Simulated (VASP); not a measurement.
# ScAl3 (I4/mmm) in VASP: notebook, part 2 of 2

VASP 6.6.1. The steps go on from the part before.

## 4. Single point, PBEsol (atoms displaced along a vibrational mode)

Contents of INCAR:

```
SYSTEM = ScAl3
PREC     = Accurate       ! precision mode
ENCUT    = 520            ! plane-wave cutoff, eV
EDIFF    = 1E-6           ! SCF threshold, eV
ISMEAR   = 0              ! smearing method
SIGMA    = 0.15           ! smearing width, eV
LREAL    = .FALSE.        ! projectors in reciprocal space
LASPH    = .TRUE.         ! aspherical terms in the spheres
NELM     = 80             ! most SCF steps
ALGO     = Fast           ! electronic algorithm
ISIF     = 2              ! what is computed and relaxed
LWAVE    = .FALSE.        ! write WAVECAR
LCHARG   = .TRUE.         ! write CHGCAR
GGA      = PS             ! functional
LELF     = .TRUE.         ! ELF
LVHAR    = .TRUE.       
NBANDS   = 30             ! bands
```

Contents of KPOINTS:

```
Automatic mesh
0
G
  10 10 10
  0 0 0
```

Contents of POSCAR:

```
ScAl3
1.0
   -4.0712986161      0.0000000000     -4.0712986161
    0.0000000000     -4.0712986161     -4.0712986161
   -4.0712986161     -4.0712986161      0.0000000000
Sc Al
2 6
Direct
    0.0000000000      0.0000000000      0.0000000000
    0.5000000000      0.5000000000      0.5000000000
    0.0036843281      0.4963156719      0.4963156719
    0.4963156719      0.0036843281      0.0036843281
    0.0036843281      0.4963156719      0.0036843281
    0.4963156719      0.0036843281      0.4963156719
    0.5073686563      0.5073686563     -0.0073686563
    0.9926313437      0.9926313437      0.5073686563
```

Launch:

```bash
cat potpaw_PBE.64/Sc_sv/POTCAR potpaw_PBE.64/Al/POTCAR > POTCAR
mpirun -np 1 vasp_std > vasp.out
```

It took 12 min on 1 thread of Intel Xeon Platinum 8488C (Sapphire Rapids), shared host; peak memory 0.54 GiB.

Results (log left out):

* Free energy: -41.5297 eV
* Pressure: 0.2 GPa
* Largest force: 0.138 eV/Å
* Band gap on the k mesh: zero (bands 20 and 21 overlap by 2.75 eV)

Forces in eV/Å, atoms in the order of the input:
```
Sc   0.000  0.000  0.000
Sc   0.000  0.000  0.000
Al   0.000 -0.070  0.000
Al   0.000  0.070  0.000
Al   0.070  0.000  0.000
Al  -0.070  0.000  0.000
Al   0.000  0.000  0.138
Al   0.000  0.000 -0.138
```

Stress tensor (GPa, compression positive):
```
0.21 0.00 0.00
0.00 0.21 0.00
0.00 0.00 0.13
```

Levels at points of the mesh, in eV from the Fermi level:
```
           k point  band 17  band 18  band 19  band 20  band 21  band 22  band 23  band 24
(0.00, 0.00, 0.00)    -2.66    -2.66    -1.83    -1.83    -1.82     0.93     1.19     1.28
(0.50, 0.00, 0.00)    -1.29    -1.29    -1.25    -1.25     1.00     1.00     1.93     1.93
(0.50, 0.50, 0.00)    -1.53    -0.57    -0.57     0.93     1.01     1.01     1.20     1.30
(0.00, 0.50, 0.50)    -1.53    -0.57    -0.56     0.92     1.01     1.01     1.19     1.31
```

Caveat: the cell differs from its parent crystal (atoms displaced along a vibrational mode); the PAW data sets were made with another functional, which shifts forces and pressure a little.

## 5. Single point, PBEsol (atoms displaced along a vibrational mode)

Contents of INCAR:

```
PREC = Accurate
ENCUT = 520
EDIFF = 1E-6
ISMEAR = 0
SIGMA = 0.15
LREAL = False
LASPH = True
NELM = 60
ALGO = Fast
ISIF = 2
LWAVE = False
LCHARG = False
GGA = PS
NBANDS = 30
```

Contents of KPOINTS:

```
regular mesh
0
Gamma
  10 10 10
```

Contents of POSCAR:

```
ScAl3
1.0
   -4.0712986161      0.0000000000     -4.0712986161
    0.0000000000     -4.0712986161     -4.0712986161
   -4.0712986161     -4.0712986161      0.0000000000
Sc Al
2 6
Direct
    0.0000000000      0.0000000000      0.0000000000
    0.5000000000      0.5000000000      0.5000000000
   -0.0018421641      0.5018421641      0.5018421641
    0.5018421641     -0.0018421641     -0.0018421641
   -0.0018421641      0.5018421641     -0.0018421641
    0.5018421641     -0.0018421641      0.5018421641
    0.4963156719      0.4963156719      0.0036843281
    1.0036843281      1.0036843281      0.4963156719
```

Potentials or basis: VASP PAW PBE potentials, release 64 (Sc_sv, Al).

Launch:

```bash
cat potpaw_PBE.64/Sc_sv/POTCAR potpaw_PBE.64/Al/POTCAR > POTCAR
mpirun -np 1 vasp_std > vasp.out
```

OUTCAR:

```text
PREC = Accurate
   ENCUT = 520
   EDIFF = 1E-6
   ISMEAR = 0
   LREAL = False
   LASPH = True
   NELM = 60
   ISIF = 2
   GGA = PS

 ion  position               nearest neighbor table
   1  0.000  0.000  0.000-   4 2.88   6 2.88   3 2.88   5 2.88   3 2.88   6 2.88   4 2.88   5 2.88
                             8 2.88   8 2.88   7 2.88   7 2.88
   2  0.500  0.500  0.500-   3 2.88   6 2.88   4 2.88   5 2.88   4 2.88   6 2.88   3 2.88   5 2.88
[... 1020 lines left out ...]
  Total        0.1437463      0.1437463      0.1269910      0.0000000      0.0000000      0.0000000
  in kB        1.7063900      1.7063900      1.5074902      0.0000000      0.0000000      0.0000000
  external PRESSURE =       1.6400901 kB  Pullay stress =       0.0000000 kB

 VOLUME and BASIS-vectors are now :
 -----------------------------------------------------------------------------
  energy-cutoff  :      520.00
  volume of cell :      134.97
      direct lattice vectors                 reciprocal lattice vectors
    -4.071298616  0.000000000 -4.071298616    -0.122810938  0.122810938 -0.122810938
     0.000000000 -4.071298616 -4.071298616     0.122810938 -0.122810938 -0.122810938
    -4.071298616 -4.071298616  0.000000000    -0.122810938 -0.122810938  0.122810938

 POSITION                                       TOTAL-FORCE (eV/Angst)
 -----------------------------------------------------------------------------------
      0.00000      0.00000      0.00000        -0.000000      0.000000      0.000000
     -4.07130     -4.07130     -4.07130        -0.000000     -0.000000     -0.000000
     -6.10695     -4.08630     -6.10695        -0.000000      0.034888      0.000000
     -6.10695     -8.12760     -6.10695        -0.000000     -0.034888      0.000000
     -8.12760     -6.10695     -6.10695        -0.034888      0.000000      0.000000
     -4.08630     -6.10695     -6.10695         0.034888      0.000000      0.000000
     -2.03565     -2.03565     -4.04130        -0.000000      0.000000     -0.069473
     -2.03565     -2.03565     -0.03000        -0.000000      0.000000      0.069473
 -----------------------------------------------------------------------------------
    total drift:                                0.000000      0.000000     -0.000000

  FREE ENERGIE OF THE ION-ELECTRON SYSTEM (eV)
  ---------------------------------------------------
  free  energy   TOTEN  =       -41.5390890939 eV

  energy  without entropy=      -41.5117474132  energy(sigma->0) =      -41.52541825
```

stdout:

```text
POSCAR found type information on POSCAR ScAl
 POSCAR found :  2 types and       8 ions
 scaLAPACK will be used
 -----------------------------------------------------------------------------
|                                                                             |
|                                                                             |
|     You enforced a specific xc type in the INCAR file but a different       |
|     I HOPE YOU KNOW WHAT YOU ARE DOING!                                     |
|                                                                             |
 -----------------------------------------------------------------------------

 LDA part: xc-table for (Slater+PW92), standard interpolation
 POSCAR, INCAR and KPOINTS ok, starting setup
 FFT: planning ... GRIDC
 FFT: planning ... GRID_SOFT
 FFT: planning ... GRID
 WAVECAR not read
 entering main loop
```

Run time: 12 min. Hardware: 1 thread of Intel Xeon Platinum 8488C (Sapphire Rapids), shared host; peak memory 0.55 GiB.

What came out:

```
Free energy            : -41.5391 eV
Pressure               : 0.2 GPa
Largest force          : 0.069 eV/Å
Band gap on the k mesh : zero (bands 20 and 21 overlap by 2.76 eV)
```

Forces in eV/Å, atoms in the order of the input:
```
Sc   0.000  0.000  0.000
Sc   0.000  0.000  0.000
Al   0.000  0.035  0.000
Al   0.000 -0.035  0.000
Al  -0.035  0.000  0.000
Al   0.035  0.000  0.000
Al   0.000  0.000 -0.069
Al   0.000  0.000  0.069
```

Caveat: the cell differs from its parent crystal (atoms displaced along a vibrational mode); the PAW data sets were made with another functional, which shifts forces and pressure a little.

## 6. Overview

```tsv
cell	further INCAR settings	gap on the mesh (eV)	pressure (GPa)	largest force (eV/Å)
as given, atomic positions A	ALGO = Fast; EDIFF = 1e-06; NBANDS = 30	none	0.3	0.27
as given, atomic positions B	ALGO = Fast; EDIFF = 1e-07; NBANDS = 30	none	0.2	0.21
as given, atomic positions C	ALGO = Fast; EDIFF = 1e-06; NBANDS = 30	none	0.2	0.14
as given, atomic positions D	ALGO = Fast; EDIFF = 1e-06; NBANDS = 30	none	0.2	0.07
```

Alike in all rows: task single point; level PBEsol; potentials or basis VASP PAW PBE potentials, release 64 (Sc_sv, Al); no spin polarisation; k mesh 10 × 10 × 10; cutoff (eV) 520; smearing gaussian 0.15 eV.

Caveats: the PAW data sets were made with another functional, which shifts forces and pressure a little.

Absolute energies hang on the potentials; compare differences alone.
